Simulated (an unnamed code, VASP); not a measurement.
**Na2HgH4: VASP beside the unnamed code**

The input INCAR:

```
PREC = Accurate
ENCUT = 600
EDIFF = 1E-7
ISMEAR = 0
SIGMA = 0.1
LREAL = F
LASPH = T
NELM = 60
ALGO = Normal
ISIF = 3
LWAVE = F
LCHARG = F
GGA = PE
IBRION = 2
NSW = 90
EDIFFG = -0.04
```

KPOINTS

```
Automatic mesh
0
Gamma
  4 4 4
```

POSCAR

```
Na2HgH4
1.0
    0.0000000000      3.8800586900      3.8800586900
    3.8800586900      0.0000000000      3.8800586900
    3.8800586900      3.8800586900      0.0000000000
Na Hg H
2 1 4
Direct
    0.7500000000      0.7500000000      0.7500000000
    0.5000000000      0.5000000000      0.5000000000
    0.2500000000      0.2500000000      0.2500000000
    0.9387156500      0.9387156500      0.9387156500
    0.9387156500      0.9387156500      0.1838530600
    0.9387156500      0.1838530600      0.9387156500
    0.1838530600      0.9387156500      0.9387156500
```

Input for the unnamed code:

```yaml
crystal:
  lattice:
    - [0.0, 3.88005869, 3.88005869]
    - [3.88005869, 0.0, 3.88005869]
    - [3.88005869, 3.88005869, 0.0]
  atoms:
    - { symbol: Na, position: [0.75, 0.75, 0.75] }
    - { symbol: Na, position: [0.5, 0.5, 0.5] }
    - { symbol: Hg, position: [0.25, 0.25, 0.25] }
    - { symbol: H, position: [0.93871565, 0.93871565, 0.93871565] }
    - { symbol: H, position: [0.93871565, 0.93871565, 0.18385306] }
    - { symbol: H, position: [0.93871565, 0.18385306, 0.93871565] }
    - { symbol: H, position: [0.18385306, 0.93871565, 0.93871565] }
basis:
  ecutwfc: 420
kpoints:
  mp_grid: { grid: [4, 4, 4] }
hamiltonian:
  xc: pbe
scf:
  occupations: { method: gaussian, width: 0.1 }
  lower_state_search: "off"
output:
  forces: true
  stress: true
  eigenvalues: true
relax:
  adjacent_minimum: "off"
  f_tol: 0.04
  max_steps: 70
  cell: { stress_tol: 0.4 }
```

Alike in both runs: task relaxation of cell and atoms; functional PBE; k mesh 4 × 4 × 4; occupations gaussian, width 0.1 eV; no spin polarisation.

|  | VASP | unnamed code |
| --- | --- | --- |
| version | VASP 6.6.1 | unnamed code |
| potentials or method | VASP PAW PBE potentials, release 64 (Na_pv, Hg, H) | scalar-relativistic, plane waves, PAW |
| plane-wave cutoff (eV) | 600 | 420 |
| valence electrons in the cell | 30 | 42 |

|  | VASP | unnamed code | unnamed code less VASP |
| --- | --- | --- | --- |
| gap on the k mesh at the Fermi level, each at its own relaxed structure (eV) | none | none | - |
| relaxed volume (Å³/atom) | 13.02 | 13.16 | +0.141 |
| relaxed length of the cell vector where the two differ most in proportion (Å) | 5.052 | 5.070 | +0.0181 |

A gap of «none» marks a metal or a gap that the smearing closes. VASP's potentials hold 30 valence electrons a cell and the unnamed code's 42, so a difference there can come from the potentials and not from the codes.

Spin-orbit coupling is off throughout. Noted on VASP's run: the volume moved by over 15 %.

How long it took:

|  | VASP | unnamed code |
| --- | --- | --- |
| wall time | not given | 13 s |
| run on | 1 core | 1 thread |
| processor | Intel Xeon Platinum 8488C (Sapphire Rapids) | Arm Neoverse V1 |
| launch command | `mpirun -np 1 vasp_std > vasp.out` | `dft run input.yaml --threads 1 --pin off --max-ram 2048MiB --backend cpu --events-out ev --progress --plain --runs-dir out` |

Each run was timed once on a host shared with other jobs, which can slow it. The unnamed code's time covers its whole relaxation, of 5 steps. The unnamed code was a development build.
